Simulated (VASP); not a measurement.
# Se (P3_121) in VASP: notebook

Runs on Se. Level: PBEsol+D3(BJ). Tasks: single point.

Program: VASP 6.6.1. These are calculated values, not measurements. Logs are shortened: lines on timing, memory, paths and dates and some standing lists are left out, and cuts for length are marked.

## 1. The cell of the first run

It takes space group P3_121 (No. 152, trigonal). The conventional cell has a = 3.764 Å, b = 3.764 Å, c = 5.184 Å, α = 90.00°, β = 90.00°, γ = 120.00°. Within 3.2 Å of Se (site symmetry 2) lie 6 Se at 2.43 to 2.99 Å.

## 2. Single point, PBEsol+D3(BJ) (21.21 Å³/atom)

INCAR

```
SYSTEM = Se
ALGO = Normal ; EDIFF = 1E-7
ENCUT = 520 ; GGA = PS
ISIF = 2 ; ISMEAR = 0
IVDW = 12 ; LASPH = .TRUE.
LCHARG = .TRUE. ; LELF = .TRUE.
LREAL = .FALSE. ; LVHAR = .TRUE.
LWAVE = .FALSE. ; NBANDS = 16
NELM = 100 ; PREC = Accurate
SIGMA = 0.03
```

KPOINTS

```
k-points
0
G
  12 12 8
  0 0 0
```

POSCAR

```
Se
1.0
    3.7644221474      0.0000000000      0.0000000000
   -1.8822110737      3.2600852102      0.0000000000
    0.0000000000      0.0000000000      5.1836092969
Se
3
Direct
    0.2610773134      0.0000000000      0.3333333333
    0.0000000000      0.2610773134      0.6666666667
    0.7389226866      0.7389226866      0.0000000000
```

Potentials or basis: VASP PAW PBE potentials, release 64 (Se).

Run with:

```console
$ cat potpaw_PBE.64/Se/POTCAR > POTCAR
$ mpirun -np 1 vasp_std > vasp.out
```

OUTCAR:

```text
SYSTEM = Se
   EDIFF = 1E-7
   ENCUT = 520
   GGA = PS
   ISIF = 2
   ISMEAR = 0
   IVDW = 12
   LASPH = .TRUE.
   LREAL = .FALSE.
   NELM = 100
   PREC = Accurate
 IVDW          = 12

 ion  position               nearest neighbor table
   1  0.261  0.000  0.333-   3 2.43   2 2.43
   2  0.000  0.261  0.667-   3 2.43   1 2.43
   3  0.739  0.739  0.000-   2 2.43   1 2.43

  LATTYP: Found a hexagonal cell.
 ALAT       =     3.7644221474
 C/A-ratio  =     1.3770000000

  Lattice vectors:

 A1 = (   3.7644221474,   0.0000000000,   0.0000000000)
 A2 = (  -1.8822110737,   3.2600852102,   0.0000000000)
 A3 = (   0.0000000000,   0.0000000000,   5.1836092969)

Analysis of symmetry for initial positions (statically):
=====================================================================
 Subroutine PRICEL returns:
 Original cell was already a primitive cell.

 Routine SETGRP: Setting up the symmetry group for a
 hexagonal supercell.

 Subroutine GETGRP returns: Found  6 space group operations
 (whereof  2 operations were pure point group operations)
 out of a pool of 24 trial point group operations.

The static configuration has the point symmetry C_2 .
 The point group associated with its full space group is D_3 .

Analysis of symmetry for dynamics (positions and initial velocities):
=====================================================================
 Subroutine PRICEL returns:
 Original cell was already a primitive cell.

 Routine SETGRP: Setting up the symmetry group for a
 hexagonal supercell.

 Subroutine GETGRP returns: Found  6 space group operations
 (whereof  2 operations were pure point group operations)
 out of a pool of 24 trial point group operations.

The dynamic configuration has the point symmetry C_2 .
 The point group associated with its full space group is D_3 .

 Subroutine INISYM returns: Found  6 space group operations
 (whereof  2 operations are pure point group operations),
 and found     1 'primitive' translations

----------------------------------------------------------------------------------------

                                     Primitive cell

  volume of cell :      63.6150

  direct lattice vectors                    reciprocal lattice vectors
     3.764422147  0.000000000  0.000000000     0.265645021  0.153370224  0.000000000
    -1.882211074  3.260085210  0.000000000     0.000000000  0.306740449  0.000000000
     0.000000000  0.000000000  5.183609297     0.000000000  0.000000000  0.192915774

  length of vectors
     3.764422147  3.764422147  5.183609297     0.306740449  0.306740449  0.192915774

[... 86 lines left out ...]
   IBRION =     -1    ionic relax: 0-MD 1-quasi-New 2-CG
   NFREE  =      0    steps in history (QN), initial steepest desc. (CG)
   ISIF   =      2    stress and relaxation
   ISYM   =      2    0-nonsym 1-usesym 2-fastsym
   POTIM  = 0.5000    time-step for ionic-motion
   TEBEG  =    0.0;   TEEND  =   0.0 temperature during run
   PSTRESS=    0.0 pullay stress
   NELECT =      18.0000    total number of electrons
   NUPDOWN=      -1.0000    fix difference up-down
   EMIN   =  10.00;   EMAX   =-10.00  energy-range for DOS
   EFERMI =   0.00;   METHOD = LEGACY
   ISMEAR =     0;   SIGMA  =   0.03  broadening in eV -4-tet -1-fermi 0-gaus
   EFERMI_NEDOS =   21; number of points for ismear=-14 and -15
   IALGO  =     38    algorithm
   IMIX   =      4    mixing-type and parameters
     AMIX     =   0.40;   BMIX     =  1.00
     AMIX_MAG =   1.60;   BMIX_MAG =  1.00
  volume/ion in A,a.u.               =      21.21       143.10
  Fermi-wavevector in a.u.,A,eV,Ry     =   1.074762  2.031007 15.716285  1.155114
  Thomas-Fermi vector in A             =   2.210600
   LORBIT       =      0    0 simple, 1 ext, 2 COOP (PROOUT), +10 PAW based schemes
   GGA     = PS    functional components
   LHFCALC =     F    Hartree Fock is set to
   AEXX    =    0.0000 exact exchange contribution
   IVDW    =    12    specifies the selected vdW correction
   LEPSILON=     F    determine dielectric tensor
   LRPA    =     F    only Hartree local field effects (RPA)
 non-spin polarized calculation
 Gauss-broadening in eV      SIGMA  =   0.03
  energy-cutoff  :      520.00
  volume of cell :       63.62
 maximum number of plane-waves:      1761
   NGX = 13   NGY = 13   NGZ = 19

 number of electron      18.0000000 magnetization

 Free energy of the ion-electron system (eV)
  ---------------------------------------------------
  ext. energy  EPLUGINS =         0.00000000
  ---------------------------------------------------
  free energy    TOTEN  =       -11.42698678 eV

  energy without entropy =      -11.42692756  energy(sigma->0) =      -11.42695717

 E-fermi :   5.2971     XC(G=0): -10.3146

 val. band max:        5.2970340666   @ k =   0.3333   0.3333   0.5000
 cond. band min:       5.9128200882   @ k =   0.3333   0.2500   0.5000
 fundamental gap:      0.6157860215
 Fermi energy:         5.2970852831

 k-point     1 :       0.0000    0.0000    0.0000
  band No.  band energies     occupation
      1     -11.6793      2.00000
      2      -7.2642      2.00000
      3      -7.2642      2.00000
      4       1.5681      2.00000
      5       1.9980      2.00000
      6       1.9980      2.00000
[... 433 lines left out ...]
      3      -6.2806      2.00000
      4       0.1088      2.00000
      5       0.5639      2.00000
      6       1.6211      2.00000
[... 8 lines left out ...]
     15      13.1413      0.00000
     16      13.8607      0.00000

 [... further k-points ...]

------------------------ aborting loop because EDIFF is reached ----------------------------------------

 Edisp (eV)   -1.06428

 E8    (eV) :    -0.6714

  FORCE on cell =-STRESS in cart. coord.  units (eV):
  Direction    XX          YY          ZZ          XY          YZ          ZX
  --------------------------------------------------------------------------------------
  -------------------------------------------------------------------------------------
  Total       1.55373     1.55373     1.52017    -0.00000     0.00000     0.00000
  in kB      39.13147    39.13147    38.28635    -0.00000     0.00000     0.00000
  external pressure =       38.85 kB  Pullay stress =        0.00 kB

 VOLUME and BASIS-vectors are now :
 -----------------------------------------------------------------------------
  energy-cutoff  :      520.00
  volume of cell :       63.62
      direct lattice vectors                 reciprocal lattice vectors
     3.764422147  0.000000000  0.000000000     0.265645021  0.153370224  0.000000000
    -1.882211074  3.260085210  0.000000000     0.000000000  0.306740449  0.000000000
     0.000000000  0.000000000  5.183609297     0.000000000  0.000000000  0.192915774

 POSITION                                       TOTAL-FORCE (eV/Angst)
 -----------------------------------------------------------------------------------
      0.98281      0.00000      1.72787         0.324264      0.000000     -0.000000
     -0.49140      0.85113      3.45574        -0.162132      0.280821      0.000000
      1.39081      2.40895      0.00000        -0.162132     -0.280821      0.000000
 -----------------------------------------------------------------------------------
    total drift:                               -0.000000     -0.000001      0.000000

  FREE ENERGIE OF THE ION-ELECTRON SYSTEM (eV)
  ---------------------------------------------------
  free  energy   TOTEN  =       -12.4912658645 eV

  energy  without entropy=      -12.4912066431  energy(sigma->0) =      -12.49123625
```

OSZICAR:

```text
N       E                     dE             d eps       ncg     rms          rms(c)
DAV:   1     0.771990272240E+02    0.77199E+02   -0.75643E+03  4192   0.966E+02
DAV:   2    -0.703924578504E+01   -0.84238E+02   -0.79673E+02  5632   0.158E+02
DAV:   3    -0.114600088784E+02   -0.44208E+01   -0.44035E+01  5256   0.405E+01
DAV:   4    -0.114847544908E+02   -0.24746E-01   -0.24725E-01  5592   0.355E+00
DAV:   5    -0.114848776671E+02   -0.12318E-03   -0.12317E-03  5376   0.246E-01    0.815E+00
DAV:   6    -0.114424156732E+02    0.42462E-01   -0.23204E-02  5288   0.979E-01    0.499E+00
DAV:   7    -0.114277365566E+02    0.14679E-01   -0.45390E-02  5032   0.132E+00    0.169E-01
DAV:   8    -0.114269572419E+02    0.77931E-03   -0.70565E-03  4576   0.522E-01    0.102E-01
DAV:   9    -0.114269838319E+02   -0.26590E-04   -0.19052E-04  6080   0.873E-02    0.376E-02
DAV:  10    -0.114269870816E+02   -0.32497E-05   -0.95572E-06  4960   0.211E-02    0.559E-03
DAV:  11    -0.114269868322E+02    0.24934E-06   -0.30033E-06  5832   0.110E-02    0.405E-03
DAV:  12    -0.114269867817E+02    0.50512E-07   -0.58639E-07  4944   0.493E-03
   1 F= -.12491266E+02 E0= -.12491236E+02  d E =-.592214E-04
```

Wall time 53 s (1 thread of AMD EPYC 9R45 (Zen 5), shared host); peak memory 0.23 GiB.

What came out:

| Quantity | Value |
| --- | --- |
| Free energy | -12.4913 eV |
| Pressure | 3.9 GPa |
| Largest force | 0.324 eV/Å |
| Band gap on the k mesh | zero (filled and empty bands touch) |
| Dispersion energy per atom | -0.355 eV |

Forces on the atoms (eV/Å):
```
Se   0.324  0.000  0.000
Se  -0.162  0.281  0.000
Se  -0.162 -0.281  0.000
```

Stress tensor (GPa, compression positive):
```
3.91 0.00 0.00
0.00 3.91 0.00
0.00 0.00 3.83
```

Caveat: the cell stands under pressure; the PAW data sets were made with another functional, which shifts forces and pressure a little.

## 3. Single point, PBEsol+D3(BJ) (21.20 Å³/atom)

INCAR

```
PREC = Accurate ; ENCUT = 520
EDIFF = 1E-6 ; ISMEAR = 0
SIGMA = 0.03 ; LREAL = F
LASPH = T ; NELM = 60
ALGO = Normal ; ISIF = 2
LWAVE = F ; LCHARG = T
GGA = PS ; IVDW = 12
LELF = T ; LVHAR = T
NBANDS = 16
```

KPOINTS

```
regular mesh
0
Gamma
  12 12 8
```

POSCAR

```
Se
1.0
    3.8665944506      0.0000000000      0.0000000000
   -1.9332972253      3.3485690203      0.0000000000
    0.0000000000      0.0000000000      4.9132815684
Se
3
Direct
    0.2610773134      0.0000000000      0.3333333333
    0.0000000000      0.2610773134      0.6666666667
    0.7389226866      0.7389226866      0.0000000000
```

Potentials or basis: VASP PAW PBE potentials, release 64 (Se).

Run with:

```console
$ cat potpaw_PBE.64/Se/POTCAR > POTCAR
$ mpirun -np 1 vasp_std > vasp.out
```

OUTCAR:

```text
PREC = Accurate
   ENCUT = 520
   EDIFF = 1E-6
   ISMEAR = 0
   LREAL = F
   LASPH = T
   NELM = 60
   ISIF = 2
   GGA = PS
   IVDW = 12
 IVDW          = 12

 ion  position               nearest neighbor table
   1  0.261  0.000  0.333-   3 2.40   2 2.40
   2  0.000  0.261  0.667-   3 2.40   1 2.40
   3  0.739  0.739  0.000-   2 2.40   1 2.40

  LATTYP: Found a hexagonal cell.
 ALAT       =     3.8665944506
 C/A-ratio  =     1.2707000000

  Lattice vectors:

 A1 = (   3.8665944506,   0.0000000000,   0.0000000000)
 A2 = (  -1.9332972253,   3.3485690203,   0.0000000000)
 A3 = (   0.0000000000,   0.0000000000,   4.9132815684)

Analysis of symmetry for initial positions (statically):
=====================================================================
 Subroutine PRICEL returns:
 Original cell was already a primitive cell.

 Routine SETGRP: Setting up the symmetry group for a
 hexagonal supercell.

 Subroutine GETGRP returns: Found  6 space group operations
 (whereof  2 operations were pure point group operations)
 out of a pool of 24 trial point group operations.

[... 167 lines left out ...]
 E-fermi :   5.5645     XC(G=0): -10.2887

 val. band max:        5.4251096147   @ k =   0.3333   0.3333   0.5000
 cond. band min:       5.8557643766   @ k =   0.0000   0.0000   0.5000
 fundamental gap:      0.4306547619
 Fermi energy:         5.5644761927

 k-point     1 :       0.0000    0.0000    0.0000
  band No.  band energies     occupation
      1     -11.7821      2.00000
      2      -7.0404      2.00000
      3      -7.0404      2.00000
      4       1.0654      2.00000
      5       1.7267      2.00000
      6       1.7267      2.00000
[... 433 lines left out ...]
      3      -6.0975      2.00000
      4      -0.1303      2.00000
      5       0.5156      2.00000
      6       1.2568      2.00000
[... 8 lines left out ...]
     15      13.2358      0.00000
     16      13.6911      0.00000

 [... further k-points ...]

------------------------ aborting loop because EDIFF is reached ----------------------------------------

 Edisp (eV)   -1.06473

 E8    (eV) :    -0.6718

  FORCE on cell =-STRESS in cart. coord.  units (eV):
  Direction    XX          YY          ZZ          XY          YZ          ZX
  --------------------------------------------------------------------------------------
  -------------------------------------------------------------------------------------
  Total       1.86237     1.86237     3.58602     0.00000     0.00000    -0.00000
  in kB      46.90477    46.90477    90.31569     0.00000     0.00000    -0.00000
  external pressure =       61.38 kB  Pullay stress =        0.00 kB

 VOLUME and BASIS-vectors are now :
 -----------------------------------------------------------------------------
  energy-cutoff  :      520.00
  volume of cell :       63.61
      direct lattice vectors                 reciprocal lattice vectors
     3.866594451  0.000000000  0.000000000     0.258625520  0.149317514  0.000000000
    -1.933297225  3.348569020  0.000000000     0.000000000  0.298635027  0.000000000
     0.000000000  0.000000000  4.913281568     0.000000000  0.000000000  0.203529960

 POSITION                                       TOTAL-FORCE (eV/Angst)
 -----------------------------------------------------------------------------------
      1.00948      0.00000      1.63776         0.441293      0.000000     -0.000000
     -0.50474      0.87424      3.27552        -0.220646      0.382171      0.000000
      1.42856      2.47433      0.00000        -0.220646     -0.382171      0.000000
 -----------------------------------------------------------------------------------
    total drift:                               -0.000000     -0.000000     -0.000000

  FREE ENERGIE OF THE ION-ELECTRON SYSTEM (eV)
  ---------------------------------------------------
  free  energy   TOTEN  =       -12.4434433293 eV

  energy  without entropy=      -12.4434433293  energy(sigma->0) =      -12.44344333
```

stdout:

```text
POSCAR found type information on POSCAR Se
 POSCAR found :  1 types and       3 ions
 scaLAPACK will be used
 -----------------------------------------------------------------------------
|                                                                             |
|                                                                             |
|     You enforced a specific xc type in the INCAR file but a different       |
|     I HOPE YOU KNOW WHAT YOU ARE DOING!                                     |
|                                                                             |
 -----------------------------------------------------------------------------

 LDA part: xc-table for (Slater+PW92), standard interpolation
 POSCAR, INCAR and KPOINTS ok, starting setup
 FFT: planning ... GRIDC
 FFT: planning ... GRID_SOFT
 FFT: planning ... GRID
 WAVECAR not read
 entering main loop
```

Run time: 56 s. Hardware: 1 thread of AMD EPYC 9R45 (Zen 5), shared host; peak memory 0.23 GiB.

What came out:

```
Free energy                : -12.4434 eV
Pressure                   : 6.1 GPa
Largest force              : 0.441 eV/Å
Band gap on the k mesh     : 0.43 eV (least direct gap 0.51 eV)
Dispersion energy per atom : -0.355 eV
```

Forces on the atoms (eV/Å):
```
Se   0.441  0.000  0.000
Se  -0.221  0.382  0.000
Se  -0.221 -0.382  0.000
```

Levels at points of the mesh, in eV from the valence-band top:
| k point | band 6 | band 7 | band 8 | band 9 | band 10 | band 11 | band 12 | band 13 |
| --- | --- | --- | --- | --- | --- | --- | --- | --- |
| (0.00, 0.00, 0.00) | -3.70 | -2.44 | -2.44 | -1.12 | 1.38 | 1.38 | 1.83 | 5.95 |
| (0.50, 0.00, 0.00) | -4.80 | -4.54 | -1.67 | -1.18 | 1.15 | 1.23 | 3.33 | 4.83 |
| (0.00, 0.00, 0.50) | -3.68 | -1.85 | -1.67 | -1.67 | 0.43 | 0.43 | 0.52 | 4.88 |
| (0.50, 0.00, 0.50) | -4.90 | -3.31 | -2.75 | -0.12 | 1.22 | 2.57 | 3.10 | 5.63 |

Caveat: the cell stands under pressure; the PAW data sets were made with another functional, which shifts forces and pressure a little. As with any semilocal functional, this PBEsol gap is likely too small.

The gap in the log of VASP goes by the Fermi energy; the results here count the filled bands.